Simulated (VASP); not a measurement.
Write the native input for VASP 6.6.1 that does the following.

```
Task                   : relaxation of cell and atoms
Functional             : r2SCAN
Potentials or basis    : VASP PAW PBE potentials, release 64 (Ir)
Cutoff                 : 600 eV
k mesh                 : 13 × 13 × 7
Occupations            : fermi-dirac, width 0.05 eV
Spin                   : collinear spin
Starting moments       : [1.0, 1.0] μB
Dipole correction      : no
Further INCAR settings : ALGO = Normal; EDIFF = 1e-07; IBRION = 2; EDIFFG = -0.01; NSW = 80; ISIF = 3
```

Ir:

```xyz
2
Lattice="2.7149 0.0000 0.0000 -1.3574 2.3511 0.0000 0.0000 0.0000 4.4334" Properties=species:S:1:pos:R:3 pbc="T T T"
Ir    0.0000    1.5674    1.1083
Ir    1.3574    0.7837    3.3250
```

This isn't the form of Ir at room conditions, which is fcc.

The input as run:

POSCAR

```
Ir
1.0
    2.7148619862      0.0000000000      0.0000000000
   -1.3574309931      2.3511394478      0.0000000000
    0.0000000000      0.0000000000      4.4333696235
Ir
2
Direct
    0.3333333333      0.6666666667      0.2500000000
    0.6666666667      0.3333333333      0.7500000000
```

INCAR.step1

```
PREC = Accurate
ENCUT = 600
ISMEAR = -1
SIGMA = 0.05
LREAL = False
LASPH = True
NELM = 150
ISPIN = 2
MAGMOM = 1 1
LMAXMIX = 4
GGA = PE
ALGO = Normal
EDIFF = 1E-4
LWAVE = True
LCHARG = False
```

INCAR.step2

```
PREC = Accurate
ENCUT = 600
EDIFF = 1E-7
ISMEAR = -1
SIGMA = 0.05
LREAL = False
LASPH = True
NELM = 150
ALGO = Normal
ISIF = 3
LWAVE = False
LCHARG = False
ISPIN = 2
MAGMOM = 1 1
LORBIT = 11
LMAXMIX = 4
METAGGA = R2SCAN
LMIXTAU = True
IBRION = 2
NSW = 80
EDIFFG = -0.01
ISTART = 1
```

KPOINTS

```
regular mesh
0
Gamma
  13 13 7
```

Potentials or basis: VASP PAW PBE potentials, release 64 (Ir).

The run is started by

```sh
$ cat potpaw_PBE.64/Ir/POTCAR > POTCAR
$ cp INCAR.step1 INCAR
$ mpirun -np 1 vasp_std > vasp.out
$ cp INCAR.step2 INCAR
$ mpirun -np 1 vasp_std > vasp.out
```

Results of the run:

```
Relaxed volume                                        : 14.36 Å³/atom
Relaxed cell                                          : a = 2.733 Å, b = 2.733 Å, c = 4.442 Å, α = 90.00°, β = 90.00°, γ = 120.00°
Space group after relaxing (to 0.1 Å)                 : P6_3/mmc (No. 194)
Energy gained by relaxing                             : 4.0 meV/atom
Ionic steps                                           : 6
Pressure after relaxing                               : 0.0 GPa
Band gap on the k mesh                                : zero (filled and empty bands overlap)
Net moment                                            : 0.00 μB per cell
Valence electrons inside the program's atomic spheres : Ir 8.34
```

Caveat: the PAW data sets were made with another functional, which shifts forces and pressure a little; spin-orbit coupling is left out, which moves the levels of the heavy elements.

It took 7.1 min on 1 thread of Intel(R) Xeon(R) 6975P-C (Granite Rapids) (shared host), peak memory 0.25 GiB.
